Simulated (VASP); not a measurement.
# PmP (Pm-3m) in VASP: a series of runs

The runs below take PmP through single point, with PBEsol.

Program: VASP 6.6.1. These are calculated values, not measurements. Logs are shortened: lines on timing, memory, paths and dates and some standing lists are left out, and cuts for length are marked.

### 1 The cell of the first run

It takes space group Pm-3m (No. 221, cubic). The conventional cell has a = 3.488 Å, b = 3.488 Å, c = 3.488 Å, α = 90.00°, β = 90.00°, γ = 90.00°. Pm (site symmetry m-3m) has 8 P at 3.02 Å and 6 Pm at 3.49 Å within 4.0 Å. Within 4.0 Å of P (site symmetry m-3m) lie 8 Pm at 3.02 Å and 6 P at 3.49 Å.

### 2 Single point, PBEsol, collinear spin, ferromagnetic start

The input, INCAR:

```
PREC = Accurate
ENCUT = 520
EDIFF = 1E-6
ISMEAR = 0
SIGMA = 0.05
LREAL = False
LASPH = True
NELM = 150
ALGO = Normal
ISIF = 2
LWAVE = False
LCHARG = False
ISPIN = 2
MAGMOM = 4 0
LORBIT = 11
LMAXMIX = 6
GGA = PS
NBANDS = 21
```

The input, KPOINTS:

```
Automatic mesh
0
Gamma
  10 10 10
```

The input, POSCAR:

```
PmP
1.0
    3.4881540274      0.0000000000      0.0000000000
    0.0000000000      3.4881540274      0.0000000000
    0.0000000000      0.0000000000      3.4881540274
Pm P
1 1
Direct
    0.0000000000      0.0000000000      0.0000000000
    0.5000000000      0.5000000000      0.5000000000
```

Potentials or basis: VASP PAW PBE potentials, release 64 (Pm, P).

The run is started by

```bash
$ cat potpaw_PBE.64/Pm/POTCAR potpaw_PBE.64/P/POTCAR > POTCAR
$ mpirun -np 1 vasp_std > vasp.out
```

OUTCAR:

```text
PREC = Accurate
   ENCUT = 520
   EDIFF = 1E-6
   ISMEAR = 0
   LREAL = False
   LASPH = True
   NELM = 150
   ISIF = 2
   ISPIN = 2
   LORBIT = 11
   GGA = PS

 ion  position               nearest neighbor table
   1  0.000  0.000  0.000-   2 3.02   2 3.02   2 3.02   2 3.02   2 3.02   2 3.02   2 3.02   2 3.02

   2  0.500  0.500  0.500-   1 3.02   1 3.02   1 3.02   1 3.02   1 3.02   1 3.02   1 3.02   1 3.02

  LATTYP: Found a simple cubic cell.
 ALAT       =     3.4881540274

  Lattice vectors:

 A1 = (   3.4881540274,   0.0000000000,   0.0000000000)
 A2 = (   0.0000000000,   3.4881540274,   0.0000000000)
 A3 = (   0.0000000000,   0.0000000000,   3.4881540274)

Analysis of symmetry for initial positions (statically):
=====================================================================
 Subroutine PRICEL returns:
 Original cell was already a primitive cell.

 Routine SETGRP: Setting up the symmetry group for a
 simple cubic supercell.

 Subroutine GETGRP returns: Found 48 space group operations
 (whereof 48 operations were pure point group operations)
 out of a pool of 48 trial point group operations.

The static configuration has the point symmetry O_h .

Analysis of symmetry for dynamics (positions and initial velocities):
=====================================================================
 Subroutine PRICEL returns:
 Original cell was already a primitive cell.

 Routine SETGRP: Setting up the symmetry group for a
 simple cubic supercell.

 Subroutine GETGRP returns: Found 48 space group operations
 (whereof 48 operations were pure point group operations)
 out of a pool of 48 trial point group operations.

The dynamic configuration has the point symmetry O_h .

Analysis of structural, dynamic, and magnetic symmetry:
=====================================================================
 Subroutine PRICEL returns:
 Original cell was already a primitive cell.

 Routine SETGRP: Setting up the symmetry group for a
 simple cubic supercell.

 Subroutine GETGRP returns: Found 48 space group operations
 (whereof 48 operations were pure point group operations)
 out of a pool of 48 trial point group operations.

The overall configuration has the point symmetry O_h .

 Subroutine INISYM returns: Found 48 space group operations
 (whereof 48 operations are pure point group operations),
 and found     1 'primitive' translations

----------------------------------------------------------------------------------------

                                     Primitive cell

  volume of cell :      42.4411

  direct lattice vectors                    reciprocal lattice vectors
     3.488154027  0.000000000  0.000000000     0.286684588  0.000000000  0.000000000
     0.000000000  3.488154027  0.000000000     0.000000000  0.286684588  0.000000000
     0.000000000  0.000000000  3.488154027     0.000000000  0.000000000  0.286684588

  length of vectors
     3.488154027  3.488154027  3.488154027     0.286684588  0.286684588  0.286684588

  position of ions in fractional coordinates (direct lattice)
     0.000000000  0.000000000  0.000000000
     0.500000000  0.500000000  0.500000000

  ion indices of the primitive-cell ions
   primitive index   ion index
                 1           1
                 2           2

----------------------------------------------------------------------------------------

 KPOINTS: Automatic mesh

Automatic generation of k-mesh.
 Grid dimensions read from file:
 generate k-points for:   10   10   10

 Generating k-lattice:

  Cartesian coordinates                     Fractional coordinates (reciprocal lattice)
     0.028668459  0.000000000  0.000000000     0.100000000  0.000000000  0.000000000
     0.000000000  0.028668459  0.000000000     0.000000000  0.100000000  0.000000000
     0.000000000  0.000000000  0.028668459     0.000000000  0.000000000  0.100000000

  Length of vectors
     0.028668459  0.028668459  0.028668459

  Shift w.r.t. Gamma in fractional coordinates (k-lattice)
     0.000000000  0.000000000  0.000000000

 Subroutine IBZKPT returns following result:
 ===========================================

 Found     56 irreducible k-points:

 Following reciprocal coordinates:
            Coordinates               Weight
  0.000000  0.000000  0.000000      1.000000
  0.100000  0.000000  0.000000      6.000000
  0.200000  0.000000  0.000000      6.000000
  0.300000  0.000000  0.000000      6.000000
  0.400000  0.000000  0.000000      6.000000
  0.500000  0.000000  0.000000      3.000000
[... 16 lines left out ...]
  0.200000  0.100000  0.100000     24.000000
  0.300000  0.100000  0.100000     24.000000
 [... further k-points ...]
   k-points           NKPTS =     56   k-points in BZ     NKDIM =     56   number of bands    NBANDS=     21
   number of dos      NEDOS =    301   number of ions     NIONS =      2
   total plane-waves  NPLWV =  21952
   dimension x,y,z NGX =    28 NGY =   28 NGZ =   28
[... 89 lines left out ...]
      4     -10.8768      1.00000
      5      -2.9148      1.00000
      6       6.3470      1.00000
[... 13 lines left out ...]
     20      12.9137      0.00000
     21      13.3018      0.00000

 k-point     3 :       0.2000    0.0000    0.0000
  band No.  band energies     occupation
      1     -30.8388      1.00000
      2     -11.2592      1.00000
      3     -10.8521      1.00000
      4     -10.8521      1.00000
      5      -2.5056      1.00000
      6       5.3617      1.00000
[... 13 lines left out ...]
     20      13.4001      0.00000
     21      14.3161      0.00000
[... 457 lines left out ...]
 k-point    23 :       0.2000    0.1000    0.1000
  band No.  band energies     occupation
      1     -30.8259      1.00000
      2     -11.2347      1.00000
      3     -10.9522      1.00000
      4     -10.9284      1.00000
      5      -2.2956      1.00000
      6       5.4463      1.00000
[... 13 lines left out ...]
     20      13.4601      0.00000
     21      15.7810      0.00000

 k-point    24 :       0.3000    0.1000    0.1000
  band No.  band energies     occupation
      1     -30.8045      1.00000
      2     -11.5301      1.00000
      3     -10.9166      1.00000
      4     -10.8956      1.00000
      5      -1.8326      1.00000
      6       4.3866      1.00000
[... 13 lines left out ...]
     20      13.9797      0.00000
     21      15.6831      0.00000

 [... further k-points ...]

 spin component 2

 k-point     1 :       0.0000    0.0000    0.0000
  band No.  band energies     occupation
      1     -28.8901      1.00000
      2      -9.4245      1.00000
      3      -9.4245      1.00000
      4      -9.4245      1.00000
      5      -3.2573      1.00000
      6       7.4032      1.00000
[... 13 lines left out ...]
     20      13.3118      0.00000
     21      13.3118      0.00000

 k-point     2 :       0.1000    0.0000    0.0000
  band No.  band energies     occupation
      1     -28.8825      1.00000
      2      -9.5550      1.00000
      3      -9.4131      1.00000
      4      -9.4131      1.00000
      5      -3.0926      1.00000
      6       6.6820      1.00000
[... 13 lines left out ...]
     20      13.4943      0.00000
     21      13.7190      0.00000

 k-point     3 :       0.2000    0.0000    0.0000
  band No.  band energies     occupation
      1     -28.8624      1.00000
      2      -9.8730      1.00000
      3      -9.3831      1.00000
      4      -9.3831      1.00000
      5      -2.6582      1.00000
      6       5.5009      1.00000
[... 13 lines left out ...]
     20      13.9386      0.00000
     21      14.7073      0.00000
[... 457 lines left out ...]
 k-point    23 :       0.2000    0.1000    0.1000
  band No.  band energies     occupation
      1     -28.8475      1.00000
      2      -9.8437      1.00000
      3      -9.5031      1.00000
      4      -9.4685      1.00000
      5      -2.4429      1.00000
      6       5.5643      1.00000
[... 13 lines left out ...]
     20      14.0478      0.00000
     21      16.2042      0.00000

 k-point    24 :       0.3000    0.1000    0.1000
  band No.  band energies     occupation
      1     -28.8228      1.00000
      2     -10.1842      1.00000
      3      -9.4588      1.00000
      4      -9.4284      1.00000
      5      -1.9793      1.00000
      6       4.4614      1.00000
[... 13 lines left out ...]
     20      14.3889      0.00000
     21      16.0089      0.00000

 [... further k-points ...]

------------------------ aborting loop because EDIFF is reached ----------------------------------------

  FORCE on cell =-STRESS in cart. coord.  units (eV):
  Direction    XX          YY          ZZ          XY          YZ          ZX
  --------------------------------------------------------------------------------------
  -------------------------------------------------------------------------------------
  Total       -0.2709586     -0.2709586     -0.2709586     -0.0000000     -0.0000000      0.0000000
  in kB      -10.2288451    -10.2288451    -10.2288451     -0.0000000     -0.0000000      0.0000000
  external PRESSURE =     -10.2288451 kB  Pullay stress =       0.0000000 kB

 VOLUME and BASIS-vectors are now :
 -----------------------------------------------------------------------------
  energy-cutoff  :      520.00
  volume of cell :       42.44
      direct lattice vectors                 reciprocal lattice vectors
     3.488154027  0.000000000  0.000000000     0.286684588  0.000000000  0.000000000
     0.000000000  3.488154027  0.000000000     0.000000000  0.286684588  0.000000000
     0.000000000  0.000000000  3.488154027     0.000000000  0.000000000  0.286684588

 POSITION                                       TOTAL-FORCE (eV/Angst)
 -----------------------------------------------------------------------------------
      0.00000      0.00000      0.00000         0.000000      0.000000      0.000000
      1.74408      1.74408      1.74408         0.000000      0.000000      0.000000
 -----------------------------------------------------------------------------------
    total drift:                               -0.000000      0.000000     -0.000000

  FREE ENERGIE OF THE ION-ELECTRON SYSTEM (eV)
  ---------------------------------------------------
  free  energy   TOTEN  =       -16.0070756825 eV

  energy  without entropy=      -15.9895462092  energy(sigma->0) =      -15.99831095

 total charge

# of ion       s       p       d       f       tot
--------------------------------------------------
    1        2.008   5.550   0.508   4.320  12.386
    2        1.042   1.457   0.000   0.000   2.500
--------------------------------------------------
tot          3.050   7.008   0.508   4.320  14.886

 magnetization (x)

# of ion       s       p       d       f       tot
--------------------------------------------------
    1       -0.008   0.002   0.061   4.188   4.243
    2       -0.017  -0.199   0.000   0.000  -0.217
--------------------------------------------------
tot         -0.025  -0.197   0.061   4.188   4.027
```

Wall time 56 s (1 thread of Intel Xeon 6975P-C (Granite Rapids), shared host); peak memory 0.23 GiB.

Results:

```yaml
Free_energy: -16.0071 eV
Pressure: -1.0 GPa
Net_moment: 4.09 μB per cell
Site_moments: Pm +4.24; P -0.22 μB
Valence_electrons_inside_the_program's_atomic_spheres: Pm 12.39; P 2.50
```

Levels at points of the mesh, in eV from the Fermi level:
Spin up:
| k point | band 8 | band 9 | band 10 | band 11 | band 12 | band 13 | band 14 | band 15 | band 16 | band 17 |
| --- | --- | --- | --- | --- | --- | --- | --- | --- | --- | --- |
| (0.00, 0.00, 0.00) | -0.74 | -0.74 | -0.74 | -0.40 | -0.09 | -0.09 | -0.09 | 1.37 | 1.37 | 1.37 |
| (0.50, 0.00, 0.00) | -0.74 | -0.47 | -0.44 | -0.33 | -0.28 | -0.28 | 0.04 | 0.04 | 0.42 | 5.92 |
| (0.50, 0.50, 0.00) | -0.91 | -0.38 | -0.38 | -0.16 | -0.15 | 0.12 | 0.17 | 0.17 | 2.03 | 2.58 |
| (0.50, 0.50, 0.50) | -4.16 | -0.37 | -0.37 | -0.37 | -0.26 | 0.09 | 0.09 | 0.09 | 6.08 | 6.08 |
Spin down:
```tsv
k point	band 6	band 7	band 8	band 9	band 10	band 11
(0.00, 0.00, 0.00)	-0.21	-0.21	0.23	0.23	0.23	2.43
(0.50, 0.00, 0.00)	-4.65	-0.81	-0.81	1.25	1.85	2.51
(0.50, 0.50, 0.00)	-2.18	-2.18	0.47	0.50	2.65	2.65
(0.50, 0.50, 0.50)	-4.20	-4.20	-4.20	2.69	2.69	2.69
```

Caveat: the magnetic or orbital state may not be the lowest; the PAW data sets were made with another functional, which shifts forces and pressure a little; spin-orbit coupling is left out, which moves the levels of the heavy elements; without U or exact exchange the f levels are misplaced, which can close gaps and shift moments and volumes.

### 3 Single point, PBEsol, collinear spin, ferromagnetic start (volume scaled by 0.980)

The input, INCAR:

```
SYSTEM = PmP
ALGO     = Normal         ! electronic algorithm
EDIFF    = 1E-7           ! SCF threshold, eV
ENCUT    = 520            ! plane-wave cutoff, eV
GGA      = PS             ! functional
ISIF     = 2              ! what is computed and relaxed
ISMEAR   = 0              ! smearing method
ISPIN    = 2              ! spin polarisation
LASPH    = .True.         ! aspherical terms in the spheres
LCHARG   = .True.         ! write CHGCAR
LELF     = .True.         ! ELF
LMAXMIX  = 6              ! l up to which the mixer works
LORBIT   = 11             ! projections on sites
LREAL    = .False.        ! projectors in reciprocal space
LVHAR    = .True.       
LWAVE    = .False.        ! write WAVECAR
MAGMOM   = 4.71 0         ! initial moments
NBANDS   = 21             ! bands
NELM     = 150            ! most SCF steps
PREC     = Accurate       ! precision mode
SIGMA    = 0.05           ! smearing width, eV
```

The input, KPOINTS:

```
k-points
0
Gamma
  10 10 10
  0 0 0
```

The input, POSCAR:

```
PmP
1.0
    3.4693564036      0.0000000000      0.0000000000
    0.0000000000      3.4693564036      0.0000000000
    0.0000000000      0.0000000000      3.4693564036
Pm P
1 1
Direct
    0.0000000000      0.0000000000      0.0000000000
    0.5000000000      0.5000000000      0.5000000000
```

Potentials or basis: VASP PAW PBE potentials, release 64 (Pm, P).

The run is started by

```bash
$ cat potpaw_PBE.64/Pm/POTCAR potpaw_PBE.64/P/POTCAR > POTCAR
$ mpirun -np 1 vasp_std > vasp.out
```

It took 64 s on 1 thread of Intel Xeon 6975P-C (Granite Rapids), shared host; peak memory 0.23 GiB.

Results (log left out):

| Property | Result |
| --- | --- |
| Free energy | -16.0092 eV |
| Pressure | 0.1 GPa |
| Net moment | 4.09 μB per cell |
| Site moments | Pm +4.24; P -0.22 μB |
| Valence electrons inside the program's atomic spheres | Pm 12.40; P 2.51 |

Levels at points of the mesh, in eV from the Fermi level:
Spin up:
```csv
k point,band 9,band 10,band 11,band 12,band 13,band 14,band 15,band 16
"(0.00, 0.00, 0.00)",-0.74,-0.74,-0.39,-0.09,-0.09,-0.09,1.41,1.41
"(0.50, 0.00, 0.00)",-0.46,-0.44,-0.35,-0.27,-0.27,0.04,0.04,0.39
"(0.50, 0.50, 0.00)",-0.38,-0.38,-0.16,-0.15,0.12,0.18,0.18,2.07
"(0.50, 0.50, 0.50)",-0.36,-0.36,-0.36,-0.23,0.09,0.09,0.09,6.17
```
Spin down:
```
           k point  band 5  band 6  band 7  band 8  band 9  band 10  band 11  band 12
(0.00, 0.00, 0.00)  -10.93   -0.26   -0.26    0.25    0.25     0.25     2.44     2.44
(0.50, 0.00, 0.00)   -8.90   -4.70   -0.83   -0.83    1.23     1.83     2.51     2.51
(0.50, 0.50, 0.00)   -9.60   -2.18   -2.18    0.46    0.49     2.66     2.66     2.74
(0.50, 0.50, 0.50)   -8.27   -4.28   -4.28   -4.28    2.70     2.70     2.70     2.93
```

Caveat: the magnetic or orbital state may not be the lowest; the PAW data sets were made with another functional, which shifts forces and pressure a little; spin-orbit coupling is left out, which moves the levels of the heavy elements; without U or exact exchange the f levels are misplaced, which can close gaps and shift moments and volumes. The state reached can hang on the start; a lower one may exist.

### 4 Single point, PBEsol, collinear spin, ferromagnetic start (volume scaled by 1.040)

The input, INCAR:

```
PREC = Accurate
ENCUT = 520
EDIFF = 1E-7
ISMEAR = 0
SIGMA = 0.05
LREAL = False
LASPH = True
NELM = 150
ALGO = Normal
ISIF = 2
LWAVE = False
LCHARG = False
ISPIN = 2
MAGMOM = 4.72 0
LORBIT = 11
LMAXMIX = 6
GGA = PS
NBANDS = 21
```

The input, KPOINTS:

```
regular mesh
0
Gamma
  10 10 10
```

The input, POSCAR:

```
PmP
1.0
    3.5387618607      0.0000000000      0.0000000000
    0.0000000000      3.5387618607      0.0000000000
    0.0000000000      0.0000000000      3.5387618607
Pm P
1 1
Direct
    0.0000000000      0.0000000000      0.0000000000
    0.5000000000      0.5000000000      0.5000000000
```

The run is started by

```bash
$ cat potpaw_PBE.64/Pm/POTCAR potpaw_PBE.64/P/POTCAR > POTCAR
$ mpirun -np 1 vasp_std > vasp.out
```

It took 62 s on 1 thread of Intel Xeon 6975P-C (Granite Rapids), shared host; peak memory 0.24 GiB.

Results (log left out):

```
Free energy                                           : -15.9794 eV
Pressure                                              : -3.6 GPa
Net moment                                            : 4.10 μB per cell
Site moments                                          : Pm +4.26; P -0.22 μB
Valence electrons inside the program's atomic spheres : Pm 12.36; P 2.48
```

Levels at points of the mesh, in eV from the Fermi level:
Spin up:
| k point | band 8 | band 9 | band 10 | band 11 | band 12 | band 13 | band 14 | band 15 | band 16 | band 17 |
| --- | --- | --- | --- | --- | --- | --- | --- | --- | --- | --- |
| (0.00, 0.00, 0.00) | -0.73 | -0.67 | -0.67 | -0.44 | -0.07 | -0.07 | -0.07 | 1.26 | 1.26 | 1.26 |
| (0.50, 0.00, 0.00) | -0.67 | -0.50 | -0.46 | -0.30 | -0.30 | -0.29 | 0.04 | 0.04 | 0.49 | 5.72 |
| (0.50, 0.50, 0.00) | -0.90 | -0.40 | -0.40 | -0.19 | -0.11 | 0.11 | 0.16 | 0.16 | 1.92 | 2.59 |
| (0.50, 0.50, 0.50) | -3.94 | -0.39 | -0.39 | -0.39 | -0.32 | 0.09 | 0.09 | 0.09 | 5.82 | 5.82 |
Spin down:
```
           k point  band 4  band 5  band 6  band 7  band 8  band 9  band 10  band 11  band 12  band 13
(0.00, 0.00, 0.00)  -17.10  -10.71   -0.08   -0.08    0.20    0.20     0.20     2.43     2.43     2.43
(0.50, 0.00, 0.00)  -17.00   -8.92   -4.51   -0.76   -0.76    1.30     1.91     2.50     2.50     2.81
(0.50, 0.50, 0.00)  -16.91   -9.42   -2.17   -2.17    0.48    0.52     2.63     2.63     2.71     2.90
(0.50, 0.50, 0.50)  -17.68   -8.25   -4.00   -4.00   -4.00    2.67     2.67     2.67     2.94     2.94
```

Caveat: the magnetic or orbital state may not be the lowest; the PAW data sets were made with another functional, which shifts forces and pressure a little; spin-orbit coupling is left out, which moves the levels of the heavy elements; without U or exact exchange the f levels are misplaced, which can close gaps and shift moments and volumes.

### 5 The runs side by side

```csv
cell,gap on the mesh (eV),pressure (GPa),moment (μB)
"a = 3.488 Å, 2 atoms",none,-1.0,4.09
"a = 3.469 Å, 2 atoms",none,0.1,4.09
"a = 3.539 Å, 2 atoms",none,-3.6,4.10
```

Alike in all rows: task single point; level PBEsol; potentials or basis VASP PAW PBE potentials, release 64 (Pm, P); spin collinear, ferromagnetic start; k mesh 10 × 10 × 10; cutoff (eV) 520; smearing gaussian 0.05 eV.

Caveats: the magnetic or orbital state may not be the lowest; the PAW data sets were made with another functional, which shifts forces and pressure a little; spin-orbit coupling is left out, which moves the levels of the heavy elements; without U or exact exchange the f levels are misplaced, which can close gaps and shift moments and volumes.

Total energies depend on the potentials used, so only differences within one code and one set of settings carry meaning.
